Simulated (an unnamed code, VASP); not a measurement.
# SnTe in VASP and in the unnamed code

The input INCAR:

```
PREC = Accurate
ENCUT = 520
EDIFF = 1E-7
ISMEAR = 0
SIGMA = 0.03
LREAL = False
LASPH = True
NELM = 60
ALGO = Normal
ISIF = 2
LWAVE = False
LCHARG = False
GGA = PE
NBANDS = 17
```

Contents of KPOINTS:

```
regular mesh
0
Gamma
  10 10 10
```

The input POSCAR:

```
SnTe
1.0
    0.0000000000      3.1795589142      3.1795589142
    3.1795589142      0.0000000000      3.1795589142
    3.1795589142      3.1795589142      0.0000000000
Sn Te
1 1
Direct
    0.0114778688     -0.0114778688     -0.0114778688
    0.4893218041      0.5106781959      0.5106781959
```

Input for the unnamed code:

```yaml
crystal:
  lattice:
    - [0.0, 3.1795589142, 3.1795589142]
    - [3.1795589142, 0.0, 3.1795589142]
    - [3.1795589142, 3.1795589142, 0.0]
  atoms:
    - { symbol: Sn, position: [0.0114778688, -0.0114778688, -0.0114778688] }
    - { symbol: Te, position: [0.4893218041, 0.5106781959, 0.5106781959] }
basis:
  ecutwfc: 420
kpoints:
  mp_grid: { grid: [10, 10, 10] }
hamiltonian:
  xc: pbe
scf:
  occupations: { method: gaussian, width: 0.03 }
output:
  forces: true
  stress: true
  eigenvalues: true
```

Change from the starting cell: mode 1 frozen in at -0.074 Å, equal normal strain along x, y and z -0.0083.

Alike in both runs: task single point; functional PBE; k mesh 10 × 10 × 10; occupations gaussian, width 0.03 eV; no spin polarisation.

|  | VASP | unnamed code |
| --- | --- | --- |
| version | VASP 6.6.1 | unnamed code |
| potentials or method | VASP PAW PBE potentials, release 64 (Sn_d, Te) | scalar-relativistic, plane waves, PAW |
| plane-wave cutoff (eV) | 520 | 420 |
| valence electrons in the cell | 20 | 30 |

|  | VASP | unnamed code | unnamed code less VASP |
| --- | --- | --- | --- |
| gap on the k mesh at the Fermi level (eV) | 0.36 | 0.36 | -0.006 |
| least direct gap on the mesh (eV) | 0.36 | 0.36 | -0.006 |
| pressure (GPa) | 1.2 | 1.3 | +0.02 |
| traceless stress, the component that is largest in VASP (GPa) | 0.37 | 0.36 | -0.007 |
| rms of the force components (eV/Å) | 0.032 | 0.030 | -0.0026 |

Atom by atom the forces differ by 0.003 eV/Å (rms over components). VASP's potentials hold 20 valence electrons a cell and the unnamed code's 30, so a difference there can come from the potentials and not from the codes.

Neither program's run includes spin-orbit coupling.

How long it took:

- unnamed code: 14 s of wall time on 1 thread of an Arm Neoverse V1, started by `dft run input.yaml --threads 1 --pin off --max-ram 2048MiB --backend cpu --events-out ev --progress --plain --runs-dir out`.

Each time is that of a single run on a shared host, so it is rough. A time includes anything else that the run computed. The unnamed code was a development build. These times show the scale of the cost.
